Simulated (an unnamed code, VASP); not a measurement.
## ZrO2 in VASP and in the unnamed code

```
CELL_PARAMETERS angstrom
3.61747 0.00000 0.00000
-1.80874 3.13282 0.00000
0.00000 0.00000 33.19876
ATOMIC_POSITIONS crystal
O 0.00000 0.00000 0.21065
O 0.33333 0.66667 0.25674
O 0.66667 0.33333 0.29928
O 0.00000 0.00000 0.34396
O 0.33333 0.66667 0.38889
O 0.66667 0.33333 0.43332
O 0.00000 0.00000 0.47774
O 0.33333 0.66667 0.52226
O 0.66667 0.33333 0.56668
O 0.00000 0.00000 0.61111
O 0.33333 0.66667 0.65604
O 0.66667 0.33333 0.70072
O 0.00000 0.00000 0.74326
O 0.33333 0.66667 0.78935
Zr 0.66667 0.33333 0.23450
Zr 0.33333 0.66667 0.32175
Zr 0.00000 0.00000 0.41108
Zr 0.66667 0.33333 0.50000
Zr 0.33333 0.66667 0.58892
Zr 0.00000 0.00000 0.67825
Zr 0.66667 0.33333 0.76550
```

Alike in both runs: functional PBE; k mesh 6 × 6 × 1; occupations gaussian, width 0.03 eV; no spin polarisation.

The unnamed code relaxed the structure, and its values are those at the end. VASP's run is a single point on that final structure, the one shown.

```csv
,VASP,unnamed code
version,VASP 6.6.1,unnamed code
potentials or method,"VASP PAW PBE potentials, release 64 (O, Zr_sv)","scalar-relativistic, plane waves, PAW"
plane-wave cutoff (eV),520,420
valence electrons in the cell,168,168
```

VASP gave:

* gap on the k mesh at the Fermi level (eV): 3.41
* least direct gap on the mesh (eV): 3.76
* rms of the force components (eV/Å): 0.010

Which values does the unnamed code return?

gap on the k mesh at the Fermi level (eV): 3.43; least direct gap on the mesh (eV): 3.79; rms of the force components (eV/Å): 0.004.

The unnamed code's warnings: structure snapped to symmetry.

Run times:

|  | VASP | unnamed code |
| --- | --- | --- |
| wall time | not given | 21 s |
| run on | 1 core | 4 threads |
| processor | virtual AMD Turin | Intel Xeon 6975P-C (Granite Rapids) |
| launch command | `mpirun -np 1 vasp_std > vasp.out` | `dft run input.yaml --threads 4 --pin off --max-ram 11264MiB --backend cpu --events-out ev --progress --plain --runs-dir out` |

Each run was timed once on a shared host, so it is rough. The unnamed code's time covers its whole relaxation, of 4 steps. The unnamed code was a development build.
